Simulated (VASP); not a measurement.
# AlGa3N4 (P1) in VASP: single point with r2SCAN

Aim: the single point of AlGa3N4 with r2SCAN.

Program: VASP 6.6.1. These are calculated values, not measurements. Logs are shortened: lines on timing, memory, paths and dates and some standing lists are left out, and cuts for length are marked.

### Step 1. The cell of the first run

The typed cell holds 8 atoms: a = 4.465 Å, b = 4.465 Å, c = 4.465 Å, α = 90.00°, β = 90.00°, γ = 90.00°.

### Step 2. Single point, r2SCAN (atoms moved at random)

The input, POSCAR:

```
AlGa3N4
1.0
    4.4653444468      0.0000000000      0.0000000000
    0.0000000000      4.4653444468      0.0000000000
    0.0000000000      0.0000000000      4.4653444468
Al Ga N
1 3 4
Direct
   -0.0213907488     -0.0019932846      0.0046901980
    0.5068443560      0.5018347782     -0.0050641763
    0.5045374795      0.0166438089      0.4963108250
   -0.0039926805      0.5011407568      0.4941885631
    0.7639870019      0.7475572130      0.2595344017
    0.7473805293      0.2415068217      0.7630875002
    0.2564719845      0.7500269764      0.7646701804
    0.2461620780      0.2432829297      0.2225825078
```

The input, INCAR.step1:

```
PREC = Accurate
ENCUT = 520
ISMEAR = 0
SIGMA = 0.05
LREAL = False
LASPH = True
NELM = 60
NBANDS = 41
GGA = PE
ALGO = Normal
EDIFF = 1E-4
LWAVE = True
LCHARG = False
```

The input, INCAR.step2:

```
PREC = Accurate
ENCUT = 520
EDIFF = 1E-7
ISMEAR = 0
SIGMA = 0.05
LREAL = False
LASPH = True
NELM = 60
ALGO = Normal
ISIF = 2
LWAVE = False
LCHARG = True
METAGGA = R2SCAN
LMIXTAU = True
LELF = True
LVHAR = True
NBANDS = 41
ISTART = 1
```

The input, KPOINTS:

```
Automatic mesh
0
Gamma
  6 6 6
```

Potentials or basis: VASP PAW PBE potentials, release 64 (Al, Ga_d, N).

Started as:

```sh
> cat potpaw_PBE.64/Al/POTCAR potpaw_PBE.64/Ga_d/POTCAR potpaw_PBE.64/N/POTCAR > POTCAR
> cp INCAR.step1 INCAR
> mpirun -np 1 vasp_std > vasp.out
> cp INCAR.step2 INCAR
> mpirun -np 1 vasp_std > vasp.out
```

OUTCAR:

```text
PREC = Accurate
   ENCUT = 520
   EDIFF = 1E-7
   ISMEAR = 0
   LREAL = False
   LASPH = True
   NELM = 60
   ISIF = 2
   METAGGA = R2SCAN
   ISTART = 1

 ion  position               nearest neighbor table
   1  0.979  0.998  0.005-   6 1.85   5 1.86   8 1.89   7 1.98   3 3.05   2 3.06   2 3.08   3 3.11
                             4 3.12   4 3.14
   2  0.507  0.502  0.995-   7 1.88   6 1.89   8 1.93   5 1.98   1 3.06   1 3.08
   3  0.505  0.017  0.496-   6 1.90   8 1.96   5 1.98   7 2.02   1 3.05   1 3.11
   4  0.996  0.501  0.494-   5 1.84   6 2.00   8 2.01   7 2.01   1 3.12   1 3.14
   5  0.764  0.748  0.260-   4 1.84   1 1.86   3 1.98   2 1.98
   6  0.747  0.242  0.763-   1 1.85   2 1.89   3 1.90   4 2.00
   7  0.256  0.750  0.765-   2 1.88   1 1.98   4 2.01   3 2.02
   8  0.246  0.243  0.223-   1 1.89   2 1.93   3 1.96   4 2.01

  LATTYP: Found a simple cubic cell.
 ALAT       =     4.4653444468

  Lattice vectors:

 A1 = (   4.4653444468,   0.0000000000,   0.0000000000)
 A2 = (   0.0000000000,   4.4653444468,   0.0000000000)
 A3 = (   0.0000000000,   0.0000000000,   4.4653444468)

Analysis of symmetry for initial positions (statically):
=====================================================================
 Subroutine PRICEL returns:
 Original cell was already a primitive cell.

 Routine SETGRP: Setting up the symmetry group for a
 simple cubic supercell.

 Subroutine GETGRP returns: Found  1 space group operations
 (whereof  1 operations were pure point group operations)
 out of a pool of 48 trial point group operations.

The static configuration has the point symmetry C_1 .

Analysis of symmetry for dynamics (positions and initial velocities):
=====================================================================
 Subroutine PRICEL returns:
 Original cell was already a primitive cell.

 Routine SETGRP: Setting up the symmetry group for a
 simple cubic supercell.

 Subroutine GETGRP returns: Found  1 space group operations
 (whereof  1 operations were pure point group operations)
 out of a pool of 48 trial point group operations.

The dynamic configuration has the point symmetry C_1 .

 Subroutine INISYM returns: Found  1 space group operations
 (whereof  1 operations are pure point group operations),
 and found     1 'primitive' translations

----------------------------------------------------------------------------------------

                                     Primitive cell

  volume of cell :      89.0358

  direct lattice vectors                    reciprocal lattice vectors
     4.465344447  0.000000000  0.000000000     0.223946890  0.000000000  0.000000000
     0.000000000  4.465344447  0.000000000     0.000000000  0.223946890  0.000000000
     0.000000000  0.000000000  4.465344447     0.000000000  0.000000000  0.223946890

  length of vectors
     4.465344447  4.465344447  4.465344447     0.223946890  0.223946890  0.223946890

  position of ions in fractional coordinates (direct lattice)
     0.978609251  0.998006715  0.004690198
     0.506844356  0.501834778  0.994935824
     0.504537480  0.016643809  0.496310825
     0.996007320  0.501140757  0.494188563
     0.763987002  0.747557213  0.259534402
     0.747380529  0.241506822  0.763087500
     0.256471985  0.750026976  0.764670180
     0.246162078  0.243282930  0.222582508

  ion indices of the primitive-cell ions
   primitive index   ion index
                 1           1
                 2           2
                 3           3
                 4           4
                 5           5
                 6           6
                 7           7
                 8           8

----------------------------------------------------------------------------------------

 KPOINTS: Automatic mesh

Automatic generation of k-mesh.
 Grid dimensions read from file:
 generate k-points for:    6    6    6

 Generating k-lattice:

  Cartesian coordinates                     Fractional coordinates (reciprocal lattice)
     0.037324482  0.000000000  0.000000000     0.166666667  0.000000000  0.000000000
     0.000000000  0.037324482  0.000000000     0.000000000  0.166666667  0.000000000
     0.000000000  0.000000000  0.037324482     0.000000000  0.000000000  0.166666667

  Length of vectors
     0.037324482  0.037324482  0.037324482

  Shift w.r.t. Gamma in fractional coordinates (k-lattice)
     0.000000000  0.000000000  0.000000000

 Subroutine IBZKPT returns following result:
 ===========================================

 Found    112 irreducible k-points:

 Following reciprocal coordinates:
            Coordinates               Weight
  0.000000  0.000000  0.000000      1.000000
  0.166667  0.000000  0.000000      2.000000
  0.000000  0.166667  0.000000      2.000000
  0.000000  0.000000  0.166667      2.000000
  0.333333  0.000000  0.000000      2.000000
  0.000000  0.333333  0.000000      2.000000
[... 16 lines left out ...]
  0.000000 -0.333333  0.166667      2.000000
 -0.166667  0.000000  0.333333      2.000000
 [... further k-points ...]
   k-points           NKPTS =    112   k-points in BZ     NKDIM =    112   number of bands    NBANDS=     41
   number of dos      NEDOS =    301   number of ions     NIONS =      8
   total plane-waves  NPLWV =  46656
   dimension x,y,z NGX =    36 NGY =   36 NGZ =   36
   dimension x,y,z NGXF=    72 NGYF=   72 NGZF=   72
   ions per type =               1   3   4
   NGX,Y,Z   is equivalent  to a cutoff of  13.40, 13.40, 13.40 a.u.
   NGXF,Y,Z  is equivalent  to a cutoff of  26.81, 26.81, 26.81 a.u.
 SYSTEM =  unknown system
   PREC   = accura    normal or accurate (medium, high low for compatibility)
   ISTART =      1    job   : 0-new  1-cont  2-samecut
   ICHARG =      0    charge: 1-file 2-atom 10-const
   ISPIN  =      1    spin polarized calculation?
   LNONCOLLINEAR =      F non collinear calculations
   LSORBIT =      F    spin-orbit coupling
   LASPH  =      T    aspherical Exc in radial PAW
   ENCUT  =  520.0 eV  38.22 Ry    6.18 a.u.   8.30  8.30  8.30*2*pi/ulx,y,z
   NELM   =     60;   NELMIN=  2; NELMDL=  0     # of ELM steps
   EDIFF  = 0.1E-06   stopping-criterion for ELM
   LREAL  =      F    real-space projection
   EDIFFG = 0.1E-05   stopping-criterion for IOM
   NSW    =      0    number of steps for IOM
   IBRION =     -1    ionic relax: 0-MD 1-quasi-New 2-CG
   NFREE  =      0    steps in history (QN), initial steepest desc. (CG)
   ISIF   =      2    stress and relaxation
   ISYM   =      2    0-nonsym 1-usesym 2-fastsym
   POTIM  = 0.5000    time-step for ionic-motion
   TEBEG  =    0.0;   TEEND  =   0.0 temperature during run
   PSTRESS=    0.0 pullay stress
   NELECT =      62.0000    total number of electrons
   NUPDOWN=      -1.0000    fix difference up-down
   EMIN   =  10.00;   EMAX   =-10.00  energy-range for DOS
   EFERMI =   0.00;   METHOD = LEGACY
   ISMEAR =     0;   SIGMA  =   0.05  broadening in eV -4-tet -1-fermi 0-gaus
   EFERMI_NEDOS =   21; number of points for ismear=-14 and -15
   IALGO  =     38    algorithm
   IMIX   =      4    mixing-type and parameters
     AMIX     =   0.40;   BMIX     =  1.00
     AMIX_MAG =   1.60;   BMIX_MAG =  1.00
  volume/ion in A,a.u.               =      11.13        75.11
  Fermi-wavevector in a.u.,A,eV,Ry     =   1.451055  2.742096 28.647877  2.105560
  Thomas-Fermi vector in A             =   2.568596
   LORBIT       =      0    0 simple, 1 ext, 2 COOP (PROOUT), +10 PAW based schemes
   METAGGA = R2SCAN    functional components
   LHFCALC =     F    Hartree Fock is set to
   AEXX    =    0.0000 exact exchange contribution
   IVDW    =     0    specifies the selected vdW correction
   LEPSILON=     F    determine dielectric tensor
   LRPA    =     F    only Hartree local field effects (RPA)
 non-spin polarized calculation
 Gauss-broadening in eV      SIGMA  =   0.05
  energy-cutoff  :      520.00
  volume of cell :       89.04
 maximum number of plane-waves:      2440
 NGX is ok and might be reduce to    36

 number of electron      62.0000007 magnetization

 Free energy of the ion-electron system (eV)
  ---------------------------------------------------
  ext. energy  EPLUGINS =         0.00000000
  ---------------------------------------------------
  free energy    TOTEN  =       -84.42100888 eV

  energy without entropy =      -84.42100888  energy(sigma->0) =      -84.42100888

 E-fermi :   5.5682     XC(G=0): -12.3831

 val. band max:        5.3138983411   @ k =   0.0000   0.0000   0.0000
 cond. band min:       7.8824264469   @ k =   0.0000   0.0000   0.0000
 fundamental gap:      2.5685281058
 Fermi energy:         5.5681831367

 k-point     1 :       0.0000    0.0000    0.0000
  band No.  band energies     occupation
      1     -11.3902      2.00000
      2     -10.1925      2.00000
      3      -9.9152      2.00000
      4      -9.6876      2.00000
      5      -8.3765      2.00000
      6      -8.3598      2.00000
[... 33 lines left out ...]
     40      16.6840      0.00000
     41      16.8185      0.00000

 k-point     2 :       0.1667    0.0000    0.0000
  band No.  band energies     occupation
      1     -11.2870      2.00000
      2     -10.1952      2.00000
      3      -9.9592      2.00000
      4      -9.6908      2.00000
      5      -8.3764      2.00000
      6      -8.3553      2.00000
[... 33 lines left out ...]
     40      16.8128      0.00000
     41      17.0347      0.00000

 k-point     3 :       0.0000    0.1667    0.0000
  band No.  band energies     occupation
      1     -11.2833      2.00000
      2     -10.2271      2.00000
      3      -9.9164      2.00000
      4      -9.7048      2.00000
      5      -8.3765      2.00000
      6      -8.3557      2.00000
[... 875 lines left out ...]
      2     -10.3698      2.00000
      3      -9.9309      2.00000
      4      -9.7495      2.00000
      5      -8.3735      2.00000
      6      -8.3261      2.00000
[... 33 lines left out ...]
     40      16.2842      0.00000
     41      16.8831      0.00000

 k-point    24 :      -0.1667    0.0000    0.3333
  band No.  band energies     occupation
      1     -10.9322      2.00000
      2     -10.3380      2.00000
      3      -9.9464      2.00000
      4      -9.7553      2.00000
      5      -8.3703      2.00000
      6      -8.3333      2.00000
[... 33 lines left out ...]
     40      16.4541      0.00000
     41      16.7447      0.00000

 [... further k-points ...]

------------------------ aborting loop because EDIFF is reached ----------------------------------------

  FORCE on cell =-STRESS in cart. coord.  units (eV):
  Direction    XX          YY          ZZ          XY          YZ          ZX
  --------------------------------------------------------------------------------------
  -------------------------------------------------------------------------------------
  Total        0.9124898      1.4122203      0.9419108     -1.1224856     -1.0840578      1.3887528
  in kB       16.4200215     25.4125437     16.9494438    -20.1988409    -19.5073424     24.9902514
  external PRESSURE =      19.5940030 kB  Pullay stress =       0.0000000 kB

 VOLUME and BASIS-vectors are now :
 -----------------------------------------------------------------------------
  energy-cutoff  :      520.00
  volume of cell :       89.04
      direct lattice vectors                 reciprocal lattice vectors
     4.465344447  0.000000000  0.000000000     0.223946890  0.000000000  0.000000000
     0.000000000  4.465344447  0.000000000     0.000000000  0.223946890  0.000000000
     0.000000000  0.000000000  4.465344447     0.000000000  0.000000000  0.223946890

 POSITION                                       TOTAL-FORCE (eV/Angst)
 -----------------------------------------------------------------------------------
      4.36983      4.45644      0.02094         2.068587     -0.520565     -0.451132
      2.26323      2.24087      4.44273        -0.518317      0.281251      0.629150
      2.25293      0.07432      2.21620        -1.193962     -1.196169      0.077272
      4.44752      2.23777      2.20672         1.668941     -0.745436      1.192379
      3.41147      3.33810      1.15891        -1.236248      0.963890     -0.997497
      3.33731      1.07841      3.40745         0.899606      0.286041     -0.824419
      1.14524      3.34913      3.41452        -1.280209      0.937118     -1.042840
      1.09920      1.08634      0.99391        -0.408399     -0.006131      1.417086
 -----------------------------------------------------------------------------------
    total drift:                                0.005865     -0.008240      0.012663

  FREE ENERGIE OF THE ION-ELECTRON SYSTEM (eV)
  ---------------------------------------------------
  free  energy   TOTEN  =       -84.4210088774 eV

  energy  without entropy=      -84.4210088774  energy(sigma->0) =      -84.42100888
```

Run time: 26 min. Hardware: 1 thread of Intel Xeon 6975P-C (Granite Rapids), shared host; peak memory 0.44 GiB.

Results:

```
Free energy            : -84.4210 eV
Pressure               : 2.0 GPa
Largest force          : 2.182 eV/Å
Band gap on the k mesh : 2.57 eV
```

Forces in eV/Å, atoms in the order of the input:
```
Al   2.069 -0.521 -0.451
Ga  -0.518  0.281  0.629
Ga  -1.194 -1.196  0.077
Ga   1.669 -0.745  1.192
N   -1.236  0.964 -0.997
N    0.900  0.286 -0.824
N   -1.280  0.937 -1.043
N   -0.408 -0.006  1.417
```

Stress tensor (GPa, compression positive):
```
 1.64 -2.02  2.50
-2.02  2.54 -1.95
 2.50 -1.95  1.69
```

Caveat: the cell differs from its parent crystal (atoms moved at random); the PAW data sets were made with another functional, which shifts forces and pressure a little.
